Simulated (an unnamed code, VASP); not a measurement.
## Si4PI: VASP beside the unnamed code

```
Si P I
1.0
     3.50156    0.00000    0.00000
     0.00000    3.50156    0.00000
     0.00000    0.00000    9.88941
Si P I
4 1 1
Direct
  0.50000 0.00000 0.80099
  0.00000 0.50000 0.19901
  0.50000 0.00000 0.19901
  0.00000 0.50000 0.80099
  0.00000 0.00000 0.00000
  0.50000 0.50000 0.50000
```

Change from the starting cell: species swapped into the Na4TeSe type (P4/mmm, No. 123).

Alike in both runs: functional PBE; k mesh 12 × 12 × 4; occupations gaussian, width 0.1 eV; no spin polarisation.

The unnamed code relaxed the structure, and its values are those at the end. VASP's run is a single point on that final structure, the one shown.

```csv
,VASP,unnamed code
version,VASP 6.6.1,unnamed code
potentials or method,"VASP PAW PBE potentials, release 64 (Si, P, I)","scalar-relativistic, plane waves, PAW"
plane-wave cutoff (eV),520,420
valence electrons in the cell,28,38
```

```tsv
	VASP	unnamed code	unnamed code less VASP
gap on the k mesh at the Fermi level (eV)	none	none	-
pressure (GPa)	-0.1	0.0	+0.05
```

A gap of «none» marks a metal or a gap that the smearing closes. With one functional, cell and mesh, what is left measures potentials, basis and numerics. VASP's potentials hold 28 valence electrons a cell and the unnamed code's 38, so a difference there can come from the potentials and not from the codes.

Neither program's run includes spin-orbit coupling.

How long it took:

- unnamed code: 248 s of wall time on 1 thread of an Arm Neoverse N1, started by `dft run input.yaml --threads 1 --pin off --max-ram 2560MiB --backend cpu --events-out ev --progress --plain --runs-dir out`.

Each time is that of a single run on a shared host, so it is rough. The unnamed code's time covers its whole relaxation, of 7 steps. The unnamed code was a development build. These times show the scale of the cost.
